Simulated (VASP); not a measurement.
Input of a VASP 6.6.1 run:

Contents of INCAR:

```
SYSTEM = PtSe2
PREC     = Accurate       ! precision mode
ENCUT    = 400            ! plane-wave cutoff, eV
EDIFF    = 1E-6           ! SCF threshold, eV
ISMEAR   = 0              ! smearing method
SIGMA    = 0.05           ! smearing width, eV
LREAL    = .False.        ! projectors in reciprocal space
LASPH    = .True.         ! aspherical terms in the spheres
NELM     = 120            ! most SCF steps
ALGO     = Normal         ! electronic algorithm
ISIF     = 2              ! what is computed and relaxed
LWAVE    = .False.        ! write WAVECAR
LCHARG   = .False.        ! write CHGCAR
LDIPOL   = .True.       
IDIPOL   = 3            
DIPOL    = 0.5 0.5 0.276
GGA      = PE             ! functional
IVDW     = 12             ! dispersion correction
NBANDS   = 18             ! bands
GGA_COMPAT= .False.      
NELMDL   = -8
```

Contents of KPOINTS:

```
Automatic mesh
0
Gamma
  9 9 1
  0 0 0
```

Contents of POSCAR:

```
PtSe2
1.0
    3.7070357568      0.0000000000      0.0000000000
   -1.8535178784      3.2103871381      0.0000000000
    0.0000000000      0.0000000000     19.2990809901
Se Pt
2 1
Direct
    0.6666666667      0.3333333333      0.2072637553
    0.3333333333      0.6666666667      0.3445283738
    0.0000000000      0.0000000000      0.2758960646
```

Potentials or basis: VASP PAW PBE potentials, release 64 (Se, Pt).

The run is started by

```bash
$ cat potpaw_PBE.64/Se/POTCAR potpaw_PBE.64/Pt/POTCAR > POTCAR
$ mpirun -np 1 vasp_std > vasp.out
```

Problem. What does it give for the dispersion energy per atom?

Solution. -0.299 eV.

Problem. Estimate the band gap on the k mesh.

Solution. 1.35 eV (least direct gap 1.58 eV).

Caveat: spin-orbit coupling is left out, which moves the levels of the heavy elements.

The PBE+D3(BJ) single point behind this (3 atoms in its input) took 55 s of wall time on one MPI rank of Intel Xeon 8481C. The host was shared, so the time is rough.
